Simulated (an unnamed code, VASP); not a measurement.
# Ti2Cd in VASP and in the unnamed code

```
Ti Cd
1.0
    -1.43250    1.43250    6.84420
     1.43250   -1.43250    6.84420
     1.43250    1.43250   -6.84420
Ti Cd
2 1
Direct
  0.32400 0.32400 0.00000
  0.67600 0.67600 0.00000
  0.00000 0.00000 0.00000
```

Change from the starting cell: zz strain of +2 %.

Alike in both runs: task single point; functional LDA; k mesh 16 × 16 × 16; occupations fermi-dirac, width 0.08 eV; no spin polarisation.

```csv
,VASP,unnamed code
version,VASP 6.6.1,unnamed code
potentials or method,"VASP PAW LDA potentials, release 64 (Ti_sv, Cd), cutoff 520 eV","all-electron LAPW, scalar-relativistic"
```

|  | VASP | unnamed code | unnamed code less VASP |
| --- | --- | --- | --- |
| pressure (GPa) | -9.4 | -9.7 | -0.31 |
| traceless stress, the component that is largest in VASP (GPa) | -0.84 | -0.82 | +0.020 |
| rms of the force components (eV/Å) | 0.183 | 0.175 | -0.0078 |

LDA's correlation is that of Perdew and Zunger in VASP and of Perdew and Wang (1992) in the unnamed code. Atom by atom the forces differ by 0.008 eV/Å (rms over components). The unnamed code ran all-electron here, and VASP with PAW potentials.

Cost of the runs:

- unnamed code: 149 s of wall time on 1 thread of an Arm Neoverse V1, started by `dft run input.yaml --threads 1 --pin off --max-ram 4096MiB --backend cpu --events-out ev --progress --plain --runs-dir out`.

Each time is that of a single run on a shared host, so it is rough. A time includes anything else that the run computed. The unnamed code was a development build. These times show the scale of the cost.
